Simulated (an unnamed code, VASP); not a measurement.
BiTe: VASP and the unnamed code over several settings

```
CELL_PARAMETERS angstrom
2.42271 1.39875 3.31729
-2.42271 1.39875 3.31729
0.00000 -2.79750 3.31729
ATOMIC_POSITIONS crystal
Bi 0.50000 0.50000 0.50000
Te 0.00000 0.00000 0.00000
```

Single points on this cell with VASP 6.6.1 and the unnamed code. Each row is one pair of runs. Alike in all rows: spin: off; k mesh: 4 × 4 × 4; smearing: fermi-dirac, width 0.05 eV; the unnamed code's potentials, cutoff: unnamed-code PAW, 420 eV.

```csv
level,"VASP's potentials, cutoff","gap on the k mesh at the Fermi level (eV), VASP","gap on the k mesh at the Fermi level (eV), the unnamed code","pressure (GPa), VASP","pressure (GPa), the unnamed code"
PBE-based screened hybrid,"VASP PAW PBE potentials, release 64 (Bi_d, Te), 520 eV",none,none,-2.0,-1.8
PBE,"VASP PAW PBE potentials, release 64 (Bi_d, Te), 520 eV",none,none,0.0,0.0
HF,"VASP PAW PBE potentials, release 64 (Bi_d, Te), 400 eV",?,none,?,1.9
```

Problem. Fill in what VASP gave in row 3.

Solution. gap on the k mesh at the Fermi level (eV): none; pressure (GPa): -0.7.

VASP's potentials hold 21 valence electrons a cell and the unnamed code's 31, so a difference there can come from the potentials and not from the codes.

A gap of «none» marks a metal or a gap that the smearing closes.

The k mesh is coarse, so the values compare programs but aren't converged. Neither program's run includes spin-orbit coupling.

The unnamed code was a development build.
